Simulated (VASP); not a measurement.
# BaPtPbSe3 in VASP: further runs

BaPtPbSe3 is run at these levels: PBE; tasks: single point.

All numbers are computed with VASP 6.6.1; they aren't measurements. Logs are shortened: lines on timing, memory, paths and dates and some standing lists are left out, and cuts for length are marked.

## 1. The cell of the first run

It takes space group P-4m2 (No. 115, tetragonal). Conventional cell: a = 5.457 Å, b = 5.457 Å, c = 5.844 Å, α = 90.00°, β = 90.00°, γ = 90.00°. Within 4.1 Å of Ba (site symmetry -4m2) lie 10 Se at 2.92 to 4.01 Å and 4 Pb at 3.86 Å. Pt (site symmetry -4m2) has 4 Se at 2.73 Å and 2 Pb at 2.92 Å within 3.6 Å. Pb (site symmetry -4m2) has 2 Pt at 2.92 Å and 4 Ba at 3.86 Å and 8 Se at 3.99 to 4.01 Å within 4.1 Å. Se (site symmetry 2mm) has 2 Pt at 2.73 Å and 2 Se at 2.73 Å within 3.6 Å. Se (site symmetry -4m2) has 4 Se at 2.73 Å and 2 Ba at 2.92 Å within 3.6 Å.

The cell was generated, and may not be a known phase.

## 2. Single point, PBE

Input file INCAR:

```
  PREC = Accurate
  ENCUT = 500
  EDIFF = 1E-6
  ISMEAR = 0
  SIGMA = 0.15
  LREAL = F
  LASPH = T
  NELM = 120
  ALGO = Normal
  ISIF = 2
  LWAVE = F
  LCHARG = F
  GGA = PE
  NBANDS = 35
  GGA_COMPAT = F
```

Input file KPOINTS:

```
Automatic mesh
0
Gamma
  2 2 2
```

Input file POSCAR:

```
BaPtPbSe3
1.0
    5.4574083179      0.0000000000      0.0000000000
    0.0000000000      5.4574083179      0.0000000000
    0.0000000000      0.0000000000      5.8444925896
Ba Pt Pb Se
1 1 1 3
Direct
    0.0000000000      0.0000000000      0.0000000000
    0.5000000000      0.5000000000      0.5000000000
    0.5000000000      0.5000000000      0.0000000000
    0.0000000000      0.5000000000      0.5026380011
    0.5000000000      0.0000000000      0.4973619989
    0.0000000000      0.0000000000      0.5000000000
```

Potentials or basis: VASP PAW PBE potentials, release 64 (Ba_sv, Pt, Pb_d, Se).

Launch:

```
$ cat potpaw_PBE.64/Ba_sv/POTCAR potpaw_PBE.64/Pt/POTCAR potpaw_PBE.64/Pb_d/POTCAR potpaw_PBE.64/Se/POTCAR > POTCAR
$ mpirun -np 1 vasp_std > vasp.out
```

OUTCAR:

```text
PREC = Accurate
   ENCUT = 500
   EDIFF = 1E-6
   ISMEAR = 0
   LREAL = F
   LASPH = T
   NELM = 120
   ISIF = 2
   GGA = PE

 ion  position               nearest neighbor table
   1  0.000  0.000  0.000-   6 2.92   6 2.92   3 3.86   3 3.86   3 3.86   3 3.86
   2  0.500  0.500  0.500-   4 2.73   5 2.73   5 2.73   4 2.73   3 2.92   3 2.92
   3  0.500  0.500  0.000-   2 2.92   2 2.92   1 3.86   1 3.86   1 3.86   1 3.86
   4  0.000  0.500  0.503-   2 2.73   6 2.73   6 2.73   2 2.73
   5  0.500  0.000  0.497-   2 2.73   6 2.73   2 2.73   6 2.73
   6  0.000  0.000  0.500-   4 2.73   5 2.73   4 2.73   5 2.73   1 2.92   1 2.92

  LATTYP: Found a simple tetragonal cell.
 ALAT       =     5.4574083179
 C/A-ratio  =     1.0709282225

  Lattice vectors:

 A1 = (   5.4574083179,   0.0000000000,   0.0000000000)
 A2 = (   0.0000000000,   5.4574083179,   0.0000000000)
 A3 = (   0.0000000000,   0.0000000000,   5.8444925896)

Analysis of symmetry for initial positions (statically):
=====================================================================
 Subroutine PRICEL returns:
 Original cell was already a primitive cell.

 Routine SETGRP: Setting up the symmetry group for a
 simple tetragonal supercell.

 Subroutine GETGRP returns: Found  8 space group operations
 (whereof  8 operations were pure point group operations)
 out of a pool of 16 trial point group operations.

The static configuration has the point symmetry D_2d.

Analysis of symmetry for dynamics (positions and initial velocities):
=====================================================================
 Subroutine PRICEL returns:
 Original cell was already a primitive cell.

 Routine SETGRP: Setting up the symmetry group for a
 simple tetragonal supercell.

 Subroutine GETGRP returns: Found  8 space group operations
 (whereof  8 operations were pure point group operations)
 out of a pool of 16 trial point group operations.

The dynamic configuration has the point symmetry D_2d.

 Subroutine INISYM returns: Found  8 space group operations
 (whereof  8 operations are pure point group operations),
 and found     1 'primitive' translations

----------------------------------------------------------------------------------------

                                     Primitive cell

  volume of cell :     174.0683

  direct lattice vectors                    reciprocal lattice vectors
     5.457408318  0.000000000  0.000000000     0.183237160  0.000000000  0.000000000
     0.000000000  5.457408318  0.000000000     0.000000000  0.183237160  0.000000000
     0.000000000  0.000000000  5.844492590     0.000000000  0.000000000  0.171101252

  length of vectors
     5.457408318  5.457408318  5.844492590     0.183237160  0.183237160  0.171101252

  position of ions in fractional coordinates (direct lattice)
     0.000000000  0.000000000  0.000000000
     0.500000000  0.500000000  0.500000000
     0.500000000  0.500000000  0.000000000
     0.000000000  0.500000000  0.502638001
     0.500000000  0.000000000  0.497361999
     0.000000000  0.000000000  0.500000000

  ion indices of the primitive-cell ions
   primitive index   ion index
                 1           1
                 2           2
                 3           3
                 4           4
                 5           5
                 6           6

----------------------------------------------------------------------------------------

 KPOINTS: Automatic mesh

Automatic generation of k-mesh.
 Grid dimensions read from file:
 generate k-points for:    2    2    2

 Generating k-lattice:

  Cartesian coordinates                     Fractional coordinates (reciprocal lattice)
     0.091618580  0.000000000  0.000000000     0.500000000  0.000000000  0.000000000
     0.000000000  0.091618580  0.000000000     0.000000000  0.500000000  0.000000000
     0.000000000  0.000000000  0.085550626     0.000000000  0.000000000  0.500000000

  Length of vectors
     0.091618580  0.091618580  0.085550626

  Shift w.r.t. Gamma in fractional coordinates (k-lattice)
     0.000000000  0.000000000  0.000000000

 Subroutine IBZKPT returns following result:
 ===========================================

 Found      6 irreducible k-points:

 Following reciprocal coordinates:
            Coordinates               Weight
  0.000000  0.000000  0.000000      1.000000
  0.500000  0.000000  0.000000      2.000000
  0.500000  0.500000  0.000000      1.000000
  0.000000  0.000000  0.500000      1.000000
  0.500000  0.000000  0.500000      2.000000
  0.500000  0.500000  0.500000      1.000000
   k-points           NKPTS =      6   k-points in BZ     NKDIM =      6   number of bands    NBANDS=     35
   number of dos      NEDOS =    301   number of ions     NIONS =      6
   total plane-waves  NPLWV =  76800
   dimension x,y,z NGX =    40 NGY =   40 NGZ =   48
   dimension x,y,z NGXF=    80 NGYF=   80 NGZF=   96
   ions per type =               1   1   1   3
   NGX,Y,Z   is equivalent  to a cutoff of  12.18, 12.18, 13.65 a.u.
   NGXF,Y,Z  is equivalent  to a cutoff of  24.37, 24.37, 27.31 a.u.
 SYSTEM =  unknown system
   PREC   = accura    normal or accurate (medium, high low for compatibility)
   ISTART =      0    job   : 0-new  1-cont  2-samecut
   ICHARG =      2    charge: 1-file 2-atom 10-const
   ISPIN  =      1    spin polarized calculation?
   LNONCOLLINEAR =      F non collinear calculations
   LSORBIT =      F    spin-orbit coupling
   LASPH  =      T    aspherical Exc in radial PAW
   ENCUT  =  500.0 eV  36.75 Ry    6.06 a.u.   9.95  9.95 10.66*2*pi/ulx,y,z
   NELM   =    120;   NELMIN=  2; NELMDL= -5     # of ELM steps
   EDIFF  = 0.1E-05   stopping-criterion for ELM
   LREAL  =      F    real-space projection
   EDIFFG = 0.1E-04   stopping-criterion for IOM
   NSW    =      0    number of steps for IOM
   IBRION =     -1    ionic relax: 0-MD 1-quasi-New 2-CG
   NFREE  =      0    steps in history (QN), initial steepest desc. (CG)
   ISIF   =      2    stress and relaxation
   ISYM   =      2    0-nonsym 1-usesym 2-fastsym
   POTIM  = 0.5000    time-step for ionic-motion
   TEBEG  =    0.0;   TEEND  =   0.0 temperature during run
   PSTRESS=    0.0 pullay stress
   NELECT =      52.0000    total number of electrons
   NUPDOWN=      -1.0000    fix difference up-down
   EMIN   =  10.00;   EMAX   =-10.00  energy-range for DOS
   EFERMI =   0.00;   METHOD = LEGACY
   ISMEAR =     0;   SIGMA  =   0.15  broadening in eV -4-tet -1-fermi 0-gaus
   EFERMI_NEDOS =   21; number of points for ismear=-14 and -15
   IALGO  =     38    algorithm
   IMIX   =      4    mixing-type and parameters
     AMIX     =   0.40;   BMIX     =  1.00
     AMIX_MAG =   1.60;   BMIX_MAG =  1.00
  volume/ion in A,a.u.               =      29.01       195.78
  Fermi-wavevector in a.u.,A,eV,Ry     =   1.094383  2.068084 16.295349  1.197674
  Thomas-Fermi vector in A             =   2.230687
   LORBIT       =      0    0 simple, 1 ext, 2 COOP (PROOUT), +10 PAW based schemes
   GGA     = PE    functional components
   LHFCALC =     F    Hartree Fock is set to
   AEXX    =    0.0000 exact exchange contribution
   IVDW    =     0    specifies the selected vdW correction
   LEPSILON=     F    determine dielectric tensor
   LRPA    =     F    only Hartree local field effects (RPA)
 non-spin polarized calculation
 Gauss-broadening in eV      SIGMA  =   0.15
  energy-cutoff  :      500.00
  volume of cell :      174.07
 maximum number of plane-waves:      4440
 NGX is ok and might be reduce to    40

 number of electron      51.9999999 magnetization

 Free energy of the ion-electron system (eV)
  ---------------------------------------------------
  ext. energy  EPLUGINS =         0.00000000
  ---------------------------------------------------
  free energy    TOTEN  =       -23.90736228 eV

  energy without entropy =      -23.89451371  energy(sigma->0) =      -23.90093800

 E-fermi :   3.8898     XC(G=0):  -9.3802

 val. band max:        3.6860408975   @ k =   0.5000   0.0000   0.0000
 cond. band min:       4.0618557639   @ k =   0.5000   0.0000   0.0000
 fundamental gap:      0.3758148664
 Fermi energy:         3.8898378474

 k-point     1 :       0.0000    0.0000    0.0000
  band No.  band energies     occupation
      1     -24.1152      2.00000
      2     -13.1807      2.00000
      3     -13.1508      2.00000
      4     -13.0190      2.00000
      5     -12.9965      2.00000
      6     -12.9965      2.00000
[... 27 lines left out ...]
     34       6.9008      0.00000
     35       8.4034      0.00000

 k-point     2 :       0.5000    0.0000    0.0000
  band No.  band energies     occupation
      1     -24.1141      2.00000
      2     -13.1856      2.00000
      3     -13.1488      2.00000
      4     -13.0202      2.00000
      5     -12.9976      2.00000
      6     -12.9964      2.00000
[... 27 lines left out ...]
     34       8.4263      0.00000
     35       8.8649      0.00000

 k-point     3 :       0.5000    0.5000    0.0000
  band No.  band energies     occupation
      1     -24.1132      2.00000
      2     -13.1801      2.00000
      3     -13.1464      2.00000
      4     -13.0179      2.00000
      5     -12.9973      2.00000
      6     -12.9973      2.00000
[... 27 lines left out ...]
     34       7.9620      0.00000
     35       8.1064      0.00000

 k-point     4 :       0.0000    0.0000    0.5000
  band No.  band energies     occupation
      1     -24.1129      2.00000
      2     -13.1807      2.00000
      3     -13.1504      2.00000
      4     -12.9945      2.00000
      5     -12.9945      2.00000
      6     -12.9937      2.00000
[... 27 lines left out ...]
     34       8.7874      0.00000
     35       8.7880      0.00000

 k-point     5 :       0.5000    0.0000    0.5000
  band No.  band energies     occupation
      1     -24.1119      2.00000
      2     -13.1856      2.00000
      3     -13.1486      2.00000
      4     -12.9968      2.00000
      5     -12.9953      2.00000
      6     -12.9945      2.00000
[... 27 lines left out ...]
     34       9.2324      0.00000
     35       9.3228      0.00000

 k-point     6 :       0.5000    0.5000    0.5000
  band No.  band energies     occupation
      1     -24.1111      2.00000
      2     -13.1800      2.00000
      3     -13.1463      2.00000
      4     -12.9961      2.00000
      5     -12.9961      2.00000
      6     -12.9928      2.00000
[... 27 lines left out ...]
     34       7.7851      0.00000
     35       8.2001      0.00000

------------------------ aborting loop because EDIFF is reached ----------------------------------------

  FORCE on cell =-STRESS in cart. coord.  units (eV):
  Direction    XX          YY          ZZ          XY          YZ          ZX
  --------------------------------------------------------------------------------------
  -------------------------------------------------------------------------------------
  Total        0.0373869      0.0373869      1.0181821      0.0000000      0.0000000     -0.0000000
  in kB        0.3441200      0.3441200      9.3716561      0.0000000      0.0000000     -0.0000000
  external PRESSURE =       3.3532987 kB  Pullay stress =       0.0000000 kB

 VOLUME and BASIS-vectors are now :
 -----------------------------------------------------------------------------
  energy-cutoff  :      500.00
  volume of cell :      174.07
      direct lattice vectors                 reciprocal lattice vectors
     5.457408318  0.000000000  0.000000000     0.183237160  0.000000000  0.000000000
     0.000000000  5.457408318  0.000000000     0.000000000  0.183237160  0.000000000
     0.000000000  0.000000000  5.844492590     0.000000000  0.000000000  0.171101252

 POSITION                                       TOTAL-FORCE (eV/Angst)
 -----------------------------------------------------------------------------------
      0.00000      0.00000      0.00000        -0.000000      0.000000      0.000000
      2.72870      2.72870      2.92225        -0.000000      0.000000      0.000000
      2.72870      2.72870      0.00000        -0.000000     -0.000000      0.000000
      0.00000      2.72870      2.93766         0.000000      0.000000     -0.050922
      2.72870      0.00000      2.90683        -0.000000      0.000000      0.050922
      0.00000      0.00000      2.92225         0.000000      0.000000      0.000000
 -----------------------------------------------------------------------------------
    total drift:                               -0.000000     -0.000000     -0.000000

  FREE ENERGIE OF THE ION-ELECTRON SYSTEM (eV)
  ---------------------------------------------------
  free  energy   TOTEN  =       -23.9073622819 eV

  energy  without entropy=      -23.8945137124  energy(sigma->0) =      -23.90093800
```

Wall time 84 s (1 thread of Intel Xeon 8259CL, shared host); peak memory 0.25 GiB.

Results:

```
Free energy            : -23.9074 eV
Pressure               : 0.3 GPa
Largest force          : 0.051 eV/Å
Band gap on the k mesh : zero (bands 26 and 27 overlap by 1.01 eV)
```

Forces on the atoms (eV/Å):
```
Ba   0.000  0.000  0.000
Pt   0.000  0.000  0.000
Pb   0.000  0.000  0.000
Se   0.000  0.000 -0.051
Se   0.000  0.000  0.051
Se   0.000  0.000  0.000
```

Stress tensor (GPa, compression positive):
```
0.03 0.00 0.00
0.00 0.03 0.00
0.00 0.00 0.94
```

Levels at points of the mesh, in eV from the Fermi level:
```csv
k point,band 22,band 23,band 24,band 25,band 26,band 27,band 28,band 29,band 30,band 31
"(0.00, 0.00, 0.00)",-1.45,-1.32,-1.07,-0.24,0.79,1.07,1.07,1.67,1.75,2.56
"(0.50, 0.00, 0.00)",-1.31,-1.01,-0.68,-0.43,-0.20,0.17,0.32,0.79,2.54,3.69
"(0.50, 0.50, 0.00)",-0.83,-0.60,-0.58,-0.58,-0.32,-0.22,-0.22,0.50,3.02,3.71
"(0.00, 0.00, 0.50)",-1.80,-1.80,-1.31,-0.83,-0.30,1.16,1.16,2.99,3.06,3.47
"(0.50, 0.00, 0.50)",-1.34,-1.25,-1.00,-0.71,-0.59,0.38,0.84,3.29,3.62,3.91
"(0.50, 0.50, 0.50)",-1.09,-1.09,-0.58,-0.58,0.61,1.23,1.23,3.03,3.17,3.60
```

Caveat: the k points lie up to 0.58 Å⁻¹ apart, too coarse for converged energies and pressures of a metal; spin-orbit coupling is left out, which moves the levels of the heavy elements.

## 3. Single point, PBE

This run uses another cell than the first one, of 33.08 Å³/atom.

Input file INCAR:

```
PREC = Accurate
ENCUT = 500
EDIFF = 1E-6
ISMEAR = 0
SIGMA = 0.15
LREAL = False
LASPH = True
NELM = 120
ALGO = Normal
ISIF = 2
LWAVE = False
LCHARG = False
GGA = PE
NBANDS = 35
GGA_COMPAT = False
```

Input file KPOINTS:

```
regular mesh
0
Gamma
  3 3 2
```

Input file POSCAR:

```
BaPtPbSe3
1.0
    4.3583374392      0.0000000000      0.0000000000
    0.0000000000      4.3583374392      0.0000000000
    0.0000000000      0.0000000000     10.4481556509
Ba Pt Pb Se
1 1 1 3
Direct
    0.5000000000      0.5000000000      0.5000000000
    0.0000000000      0.0000000000      0.5000000000
    0.5000000000      0.5000000000      0.0000000000
    0.0000000000      0.0000000000      0.0000000000
    0.0000000000      0.0000000000      0.2711721154
    0.0000000000      0.0000000000      0.7288278846
```

Potentials or basis: VASP PAW PBE potentials, release 64 (Ba_sv, Pt, Pb_d, Se).

Launch:

```
$ cat potpaw_PBE.64/Ba_sv/POTCAR potpaw_PBE.64/Pt/POTCAR potpaw_PBE.64/Pb_d/POTCAR potpaw_PBE.64/Se/POTCAR > POTCAR
$ mpirun -np 1 vasp_std > vasp.out
```

Run time: 93 s. Hardware: 1 thread of Intel Xeon 8259CL, shared host; peak memory 0.26 GiB.

It converged, with:

```yaml
Free_energy: -24.9954 eV
Pressure: 0.3 GPa
Largest_force: 0.011 eV/Å
Band_gap_on_the_k_mesh: zero (bands 26 and 27 overlap by 0.55 eV)
```

Forces in eV/Å, atoms in the order of the input:
```
Ba   0.000  0.000  0.000
Pt   0.000  0.000  0.000
Pb   0.000  0.000  0.000
Se   0.000  0.000  0.000
Se   0.000  0.000  0.011
Se   0.000  0.000 -0.011
```

Stress tensor (GPa, compression positive):
```
0.52 0.00 0.00
0.00 0.52 0.00
0.00 0.00 0.00
```

Levels at points of the mesh, in eV from the Fermi level:
```
           k point  band 24  band 25  band 26  band 27  band 28  band 29
(0.00, 0.00, 0.00)    -0.92    -0.06    -0.06     0.22     1.31     2.63
(0.00, 0.00, 0.50)    -1.19    -1.19     0.18     0.18     0.75     3.56
```

Caveat: the k points lie up to 0.48 Å⁻¹ apart, too coarse for converged energies and pressures of a metal; spin-orbit coupling is left out, which moves the levels of the heavy elements.

The gap in the log of VASP goes by the Fermi energy; the results here count the filled bands.